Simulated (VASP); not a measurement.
# BaTiO3 (Pm-3m) in VASP: a series of runs

BaTiO3 is run at these levels: r2SCAN; tasks: single point.

All numbers are computed with VASP 6.6.1; they aren't measurements. Logs are shortened: lines on timing, memory, paths and dates and some standing lists are left out, and cuts for length are marked.

## Step 1: The cell of the first run

It takes space group Pm-3m (No. 221, cubic). Conventional cell: a = 3.994 Å, b = 3.994 Å, c = 3.994 Å, α = 90.00°, β = 90.00°, γ = 90.00°. Within 3.7 Å of Ba (site symmetry m-3m) lie 12 O at 2.82 Å and 8 Ti at 3.46 Å. Ti (site symmetry m-3m) has 6 O at 2.00 Å within 2.6 Å. Within 2.6 Å of O (site symmetry 4/mmm) lie 2 Ti at 2.00 Å. Within 2.6 Å of O (site symmetry 4/mmm) lie 2 Ti at 2.00 Å.

## Step 2: Single point, r2SCAN, collinear spin, zero start

The input, POSCAR:

```
BaTiO3
1.0
    7.9880884052      0.0000000000      0.0000000000
    0.0000000000      3.9940439080      0.0000000000
    0.0000000000      0.0000000000      3.9940439080
Ba Ti O
2 2 6
Direct
    0.2500000000      0.5000000000      0.5000000000
    0.7500000000      0.5000000000      0.5000000000
    0.0000000000      0.0000000000      0.0000000000
    0.5000000000      0.0000000000      0.0000000000
    0.2500000000      0.0000000000      0.0000000000
    0.7500000000      0.0000000000      0.0000000000
    0.0000000000      0.5000000000      0.0000000000
    0.5000000000      0.5000000000      0.0000000000
    0.0000000000      0.0000000000      0.5000000000
    0.5000000000      0.0000000000      0.5000000000
```

The input, INCAR.step1:

```
PREC = Accurate ; ENCUT = 520
ISMEAR = -1 ; SIGMA = 0.116
LREAL = F ; LASPH = T
NELM = 150 ; ISPIN = 2
MAGMOM = 0 0 0 0 0 0 0 0 0 0 ; LMAXMIX = 4
NBANDS = 55 ; GGA = PE
ALGO = Normal ; EDIFF = 1E-4
LWAVE = T ; LCHARG = F
```

The input, INCAR.step2:

```
PREC = Accurate ; ENCUT = 520
EDIFF = 1E-6 ; ISMEAR = -1
SIGMA = 0.116 ; LREAL = F
LASPH = T ; NELM = 150
ALGO = Normal ; ISIF = 2
LWAVE = F ; LCHARG = F
ISPIN = 2 ; MAGMOM = 0 0 0 0 0 0 0 0 0 0
LORBIT = 11 ; LMAXMIX = 4
METAGGA = R2SCAN ; LMIXTAU = T
NBANDS = 55 ; ISTART = 1
```

The input, KPOINTS:

```
Automatic mesh
0
Gamma
  3 6 6
```

Potentials or basis: VASP PAW PBE potentials, release 64 (Ba_sv, Ti_sv, O).

Started as:

```
> cat potpaw_PBE.64/Ba_sv/POTCAR potpaw_PBE.64/Ti_sv/POTCAR potpaw_PBE.64/O/POTCAR > POTCAR
> cp INCAR.step1 INCAR
> mpirun -np 1 vasp_std > vasp.out
> cp INCAR.step2 INCAR
> mpirun -np 1 vasp_std > vasp.out
```

OUTCAR:

```text
PREC = Accurate
   ENCUT = 520
   EDIFF = 1E-6
   ISMEAR = -1
   LREAL = F
   LASPH = T
   NELM = 150
   ISIF = 2
   ISPIN = 2
   LORBIT = 11
   METAGGA = R2SCAN
   ISTART = 1

 ion  position               nearest neighbor table
   1  0.250  0.500  0.500-   5 2.82   5 2.82   5 2.82   5 2.82  10 2.82   7 2.82   7 2.82   8 2.82
                             8 2.82   9 2.82  10 2.82   9 2.82   3 3.46   4 3.46   4 3.46   4 3.46
   2  0.750  0.500  0.500-   6 2.82   6 2.82   6 2.82   6 2.82  10 2.82   7 2.82   7 2.82   8 2.82
                             8 2.82   9 2.82  10 2.82   9 2.82   3 3.46   4 3.46   4 3.46   4 3.46
   3  0.000  0.000  0.000-   7 2.00   9 2.00   9 2.00   7 2.00   5 2.00   6 2.00   1 3.46   2 3.46
                             1 3.46   1 3.46   2 3.46   2 3.46   1 3.46   2 3.46
   4  0.500  0.000  0.000-   8 2.00  10 2.00  10 2.00   8 2.00   5 2.00   6 2.00   1 3.46   2 3.46
                             1 3.46   1 3.46   2 3.46   2 3.46   1 3.46   2 3.46
   5  0.250  0.000  0.000-   3 2.00   4 2.00   1 2.82   1 2.82   1 2.82   1 2.82
   6  0.750  0.000  0.000-   3 2.00   4 2.00   2 2.82   2 2.82   2 2.82   2 2.82
   7  0.000  0.500  0.000-   3 2.00   3 2.00   1 2.82   1 2.82   2 2.82   2 2.82
   8  0.500  0.500  0.000-   4 2.00   4 2.00   1 2.82   1 2.82   2 2.82   2 2.82
   9  0.000  0.000  0.500-   3 2.00   3 2.00   1 2.82   2 2.82   1 2.82   2 2.82
  10  0.500  0.000  0.500-   4 2.00   4 2.00   1 2.82   2 2.82   1 2.82   2 2.82

  LATTYP: Found a simple tetragonal cell.
 ALAT       =     3.9940439080
 C/A-ratio  =     2.0000001475

  Lattice vectors:

 A1 = (   0.0000000000,   3.9940439080,   0.0000000000)
 A2 = (   0.0000000000,   0.0000000000,   3.9940439080)
 A3 = (   7.9880884052,   0.0000000000,   0.0000000000)

Analysis of symmetry for initial positions (statically):
=====================================================================
 Subroutine PRICEL returns following result:

  LATTYP: Found a simple cubic cell.
 ALAT       =     3.9940442026
[... 12 lines left out ...]
 Subroutine GETGRP returns: Found 16 space group operations
 (whereof 16 operations were pure point group operations)
 out of a pool of 16 trial point group operations.

The static configuration has the point symmetry D_4h.

Analysis of symmetry for dynamics (positions and initial velocities):
=====================================================================
 Subroutine PRICEL returns following result:

  LATTYP: Found a simple cubic cell.
 ALAT       =     3.9940442026
[... 12 lines left out ...]
 Subroutine GETGRP returns: Found 16 space group operations
 (whereof 16 operations were pure point group operations)
 out of a pool of 16 trial point group operations.

The dynamic configuration has the point symmetry D_4h.

Analysis of structural, dynamic, and magnetic symmetry:
=====================================================================
 Subroutine PRICEL returns following result:

  LATTYP: Found a simple cubic cell.
 ALAT       =     3.9940442026
[... 12 lines left out ...]
 Subroutine GETGRP returns: Found 16 space group operations
 (whereof 16 operations were pure point group operations)
 out of a pool of 16 trial point group operations.

The overall configuration has the point symmetry D_4h.

 Subroutine INISYM returns: Found 16 space group operations
 (whereof 16 operations are pure point group operations),
 and found     2 'primitive' translations

----------------------------------------------------------------------------------------

                                     Primitive cell

  volume of cell :      63.7145

  direct lattice vectors                    reciprocal lattice vectors
     3.994044203  0.000000000  0.000000000     0.250372792  0.000000000  0.000000000
     0.000000000  3.994043908  0.000000000     0.000000000  0.250372811  0.000000000
     0.000000000  0.000000000  3.994043908     0.000000000  0.000000000  0.250372811

  length of vectors
     3.994044203  3.994043908  3.994043908     0.250372792  0.250372811  0.250372811

  position of ions in fractional coordinates (direct lattice)
     0.500000000  0.500000000  0.500000000
     0.000000000  0.000000000  0.000000000
     0.500000000  0.000000000  0.000000000
     0.000000000  0.500000000  0.000000000
     0.000000000  0.000000000  0.500000000
[... 68 lines left out ...]
   ICHARG =      0    charge: 1-file 2-atom 10-const
   ISPIN  =      2    spin polarized calculation?
   LNONCOLLINEAR =      F non collinear calculations
   LSORBIT =      F    spin-orbit coupling
   LASPH  =      T    aspherical Exc in radial PAW
   ENCUT  =  520.0 eV  38.22 Ry    6.18 a.u.  14.85  7.43  7.43*2*pi/ulx,y,z
   NELM   =    150;   NELMIN=  2; NELMDL=  0     # of ELM steps
   EDIFF  = 0.1E-05   stopping-criterion for ELM
   LREAL  =      F    real-space projection
   EDIFFG = 0.1E-04   stopping-criterion for IOM
   NSW    =      0    number of steps for IOM
   IBRION =     -1    ionic relax: 0-MD 1-quasi-New 2-CG
   NFREE  =      0    steps in history (QN), initial steepest desc. (CG)
   ISIF   =      2    stress and relaxation
   ISYM   =      2    0-nonsym 1-usesym 2-fastsym
   POTIM  = 0.5000    time-step for ionic-motion
   TEBEG  =    0.0;   TEEND  =   0.0 temperature during run
   PSTRESS=    0.0 pullay stress
   NELECT =      80.0000    total number of electrons
   NUPDOWN=      -1.0000    fix difference up-down
   EMIN   =  10.00;   EMAX   =-10.00  energy-range for DOS
   EFERMI =   0.00;   METHOD = LEGACY
   ISMEAR =    -1;   SIGMA  =   0.12  broadening in eV -4-tet -1-fermi 0-gaus
   EFERMI_NEDOS =   21; number of points for ismear=-14 and -15
   IALGO  =     38    algorithm
   IMIX   =      4    mixing-type and parameters
     AMIX     =   0.40;   BMIX     =  1.00
     AMIX_MAG =   1.60;   BMIX_MAG =  1.00
  volume/ion in A,a.u.               =      12.74        85.99
  Fermi-wavevector in a.u.,A,eV,Ry     =   1.401787  2.648993 26.735535  1.965006
  Thomas-Fermi vector in A             =   2.524613
   LORBIT       =     11    0 simple, 1 ext, 2 COOP (PROOUT), +10 PAW based schemes
   METAGGA = R2SCAN    functional components
   LHFCALC =     F    Hartree Fock is set to
   AEXX    =    0.0000 exact exchange contribution
   IVDW    =     0    specifies the selected vdW correction
   LEPSILON=     F    determine dielectric tensor
   LRPA    =     F    only Hartree local field effects (RPA)
 spin polarized calculation
  energy-cutoff  :      520.00
  volume of cell :      127.43
 maximum number of plane-waves:      3466
 NGX is ok and might be reduce to    60
   NGX = 29   NGY = 15   NGZ = 15

 number of electron      79.9999953 magnetization      -0.0000000

 number of electron      79.9999953 magnetization       0.0000000

 Free energy of the ion-electron system (eV)
  ---------------------------------------------------
  ext. energy  EPLUGINS =         0.00000000
  ---------------------------------------------------
  free energy    TOTEN  =      -148.45986907 eV

  energy without entropy =     -148.45979307  energy(sigma->0) =     -148.45983107

 E-fermi :   4.7012     XC(G=0): -11.9554

 val. band max:        3.5812488781   @ k =   0.0000   0.5000   0.5000
 cond. band min:       5.7299820382   @ k =   0.0000   0.0000   0.0000
 fundamental gap:      2.1487331601
 Fermi energy:         4.7012346830

 spin component 1

 k-point     1 :       0.0000    0.0000    0.0000
  band No.  band energies     occupation
      1     -55.2723      1.00000
      2     -55.2711      1.00000
      3     -30.4938      1.00000
      4     -30.4341      1.00000
      5     -30.4341      1.00000
      6     -30.4341      1.00000
[... 1089 lines left out ...]
     51      11.6867      0.00000
     52      11.7469      0.00000
 Fermi energy:         4.7012346830

 spin component 2

 k-point     1 :       0.0000    0.0000    0.0000
  band No.  band energies     occupation
      1     -55.2723      1.00000
      2     -55.2711      1.00000
      3     -30.4938      1.00000
      4     -30.4341      1.00000
      5     -30.4341      1.00000
      6     -30.4341      1.00000
[... 1089 lines left out ...]
     51      11.6867      0.00000
     52      11.7469      0.00000
 [bands above 52 left out]

------------------------ aborting loop because EDIFF is reached ----------------------------------------

  FORCE on cell =-STRESS in cart. coord.  units (eV):
  Direction    XX          YY          ZZ          XY          YZ          ZX
  --------------------------------------------------------------------------------------
  -------------------------------------------------------------------------------------
  Total        1.5980389      1.5979767      1.5979767      0.0000000      0.0000000     -0.0000000
  in kB       20.0922881     20.0915061     20.0915061      0.0000000      0.0000000     -0.0000000
  external PRESSURE =      20.0917668 kB  Pullay stress =       0.0000000 kB

 VOLUME and BASIS-vectors are now :
 -----------------------------------------------------------------------------
  energy-cutoff  :      520.00
  volume of cell :      127.43
      direct lattice vectors                 reciprocal lattice vectors
     7.988088405  0.000000000  0.000000000     0.125186396  0.000000000  0.000000000
     0.000000000  3.994043908  0.000000000     0.000000000  0.250372811  0.000000000
     0.000000000  0.000000000  3.994043908     0.000000000  0.000000000  0.250372811

 POSITION                                       TOTAL-FORCE (eV/Angst)
 -----------------------------------------------------------------------------------
      1.99702      1.99702      1.99702        -0.000000      0.000000     -0.000000
      5.99107      1.99702      1.99702        -0.000000      0.000000     -0.000000
      0.00000      0.00000      0.00000         0.000000      0.000000     -0.000000
      3.99404      0.00000      0.00000         0.000000     -0.000000     -0.000000
      1.99702      0.00000      0.00000        -0.000000     -0.000000      0.000000
      5.99107      0.00000      0.00000        -0.000000      0.000000      0.000000
      0.00000      1.99702      0.00000        -0.000000      0.000000     -0.000000
      3.99404      1.99702      0.00000        -0.000000      0.000000     -0.000000
      0.00000      0.00000      1.99702        -0.000000      0.000000     -0.000000
      3.99404      0.00000      1.99702        -0.000000      0.000000     -0.000000
 -----------------------------------------------------------------------------------
    total drift:                                0.000000     -0.000000      0.000000

  FREE ENERGIE OF THE ION-ELECTRON SYSTEM (eV)
  ---------------------------------------------------
  free  energy   TOTEN  =      -148.4598690739 eV

  energy  without entropy=     -148.4597930705  energy(sigma->0) =     -148.45983107

 total charge

# of ion       s       p       d       tot
------------------------------------------
    1        2.019   5.671   0.310   8.000
    2        2.019   5.671   0.310   8.000
    3        2.207   6.273   1.634  10.114
    4        2.207   6.273   1.634  10.114
    5        1.568   3.503   0.000   5.071
    6        1.568   3.503   0.000   5.071
    7        1.568   3.503   0.000   5.071
    8        1.568   3.503   0.000   5.071
    9        1.568   3.503   0.000   5.071
   10        1.568   3.503   0.000   5.071
--------------------------------------------------
tot         17.860  44.904   3.888  66.651

 magnetization (x)

# of ion       s       p       d       tot
------------------------------------------
    1        0.000   0.000   0.000   0.000
    2        0.000   0.000   0.000   0.000
    3        0.000   0.000   0.000   0.000
    4        0.000   0.000   0.000   0.000
    5       -0.000  -0.000   0.000  -0.000
    6       -0.000  -0.000   0.000  -0.000
    7       -0.000  -0.000   0.000  -0.000
    8       -0.000  -0.000   0.000  -0.000
    9       -0.000  -0.000   0.000  -0.000
   10       -0.000  -0.000   0.000  -0.000
--------------------------------------------------
tot          0.000  -0.000   0.000  -0.000
```

Run time: 11 min. Hardware: 1 thread of Intel Xeon Platinum 8488C (Sapphire Rapids), shared host; peak memory 0.42 GiB.

Results:

```
Free energy                                           : -148.4599 eV
Pressure                                              : 2.0 GPa
Band gap on the k mesh                                : 2.15 eV
Net moment                                            : 0.00 μB per cell
Valence electrons inside the program's atomic spheres : Ba 8.00; Ti 10.11; O 5.07
```

Levels at points of the mesh, in eV from the valence-band top:
Spin up:
```
           k point  band 38  band 39  band 40  band 41  band 42  band 43
(0.00, 0.00, 0.00)    -0.15    -0.15    -0.15     2.15     2.15     2.15
(0.00, 0.50, 0.00)    -0.75    -0.75    -0.09     2.30     3.88     3.88
(0.00, 0.50, 0.50)     0.00     0.00     0.00     3.89     3.89     4.34
```
Spin down:
```tsv
k point	band 37	band 38	band 39	band 40	band 41	band 42	band 43	band 44
(0.00, 0.00, 0.00)	-0.75	-0.15	-0.15	-0.15	2.15	2.15	2.15	2.30
(0.00, 0.50, 0.00)	-0.88	-0.75	-0.75	-0.09	2.30	3.88	3.88	3.89
(0.00, 0.50, 0.50)	-0.09	0.00	0.00	0.00	3.89	3.89	4.34	4.58
```

Caveat: the PAW data sets were made with another functional, which shifts forces and pressure a little; spin-orbit coupling is left out, which moves the levels of the heavy elements. r2SCAN opens gaps a little over a GGA but as a rule still falls short of measured ones.

## Step 3: Single point, r2SCAN, collinear spin, zero start

This run uses another cell than the first one, of 12.84 Å³/atom.

POSCAR: that of step 2 with these lines changed.

```diff
@@ -2,5 +2,5 @@
 1.0
-    7.9880884052      0.0000000000      0.0000000000
-    0.0000000000      3.9940439080      0.0000000000
-    0.0000000000      0.0000000000      3.9940439080
+    8.0074504600      0.0000000000      0.0000000000
+    0.0000000000      4.0037252300      0.0000000000
+    0.0000000000      0.0000000000      4.0037252300
 Ba Ti O
```

The input, INCAR.step1:

```
PREC = Accurate
ENCUT = 520
ISMEAR = -1
SIGMA = 0.116
LREAL = False
LASPH = True
NELM = 150
ISPIN = 2
MAGMOM = 0 0 0 0 0 0 0 0 0 0
LMAXMIX = 4
NBANDS = 55
GGA = PE
ALGO = Normal
EDIFF = 1E-4
LWAVE = True
LCHARG = False
```

The input, INCAR.step2:

```
PREC = Accurate
ENCUT = 520
EDIFF = 1E-6
ISMEAR = -1
SIGMA = 0.116
LREAL = False
LASPH = True
NELM = 150
ALGO = Normal
ISIF = 2
LWAVE = False
LCHARG = False
ISPIN = 2
MAGMOM = 0 0 0 0 0 0 0 0 0 0
LORBIT = 11
LMAXMIX = 4
METAGGA = R2SCAN
LMIXTAU = True
NBANDS = 55
ISTART = 1
```

KPOINTS is that of step 2.

Potentials or basis: VASP PAW PBE potentials, release 64 (Ba_sv, Ti_sv, O).

Started as:

```
> cat potpaw_PBE.64/Ba_sv/POTCAR potpaw_PBE.64/Ti_sv/POTCAR potpaw_PBE.64/O/POTCAR > POTCAR
> cp INCAR.step1 INCAR
> mpirun -np 1 vasp_std > vasp.out
> cp INCAR.step2 INCAR
> mpirun -np 1 vasp_std > vasp.out
```

Wall time 20 min (1 thread of Intel Xeon Platinum 8259CL at 2.50GHz (Skylake/Cascade Lake), shared host); peak memory 0.42 GiB.

The run converged. Its results:

```yaml
Free_energy: -148.4689 eV
Pressure: 0.6 GPa
Band_gap_on_the_k_mesh: 2.13 eV
Net_moment: 0.00 μB per cell
Valence_electrons_inside_the_program's_atomic_spheres: Ba 7.99; Ti 10.10; O 5.07
```

Levels at points of the mesh, in eV from the valence-band top:
Spin up:
| k point | band 36 | band 37 | band 38 | band 39 | band 40 | band 41 | band 42 | band 43 | band 44 | band 45 |
| --- | --- | --- | --- | --- | --- | --- | --- | --- | --- | --- |
| (0.00, 0.00, 0.00) | -0.75 | -0.75 | -0.16 | -0.16 | -0.16 | 2.13 | 2.13 | 2.13 | 2.28 | 3.84 |
| (0.00, 0.50, 0.00) | -0.89 | -0.89 | -0.75 | -0.75 | -0.09 | 2.28 | 3.84 | 3.84 | 3.85 | 3.85 |
| (0.00, 0.50, 0.50) | -0.89 | -0.09 | 0.00 | 0.00 | 0.00 | 3.85 | 3.85 | 4.29 | 4.54 | 4.54 |
Spin down:
| k point | band 38 | band 39 | band 40 | band 41 | band 42 | band 43 |
| --- | --- | --- | --- | --- | --- | --- |
| (0.00, 0.00, 0.00) | -0.16 | -0.16 | -0.16 | 2.13 | 2.13 | 2.13 |
| (0.00, 0.50, 0.00) | -0.75 | -0.75 | -0.09 | 2.28 | 3.84 | 3.84 |
| (0.00, 0.50, 0.50) | 0.00 | 0.00 | 0.00 | 3.85 | 3.85 | 4.29 |

Caveat: the PAW data sets were made with another functional, which shifts forces and pressure a little; spin-orbit coupling is left out, which moves the levels of the heavy elements. A k mesh can miss the band edges.
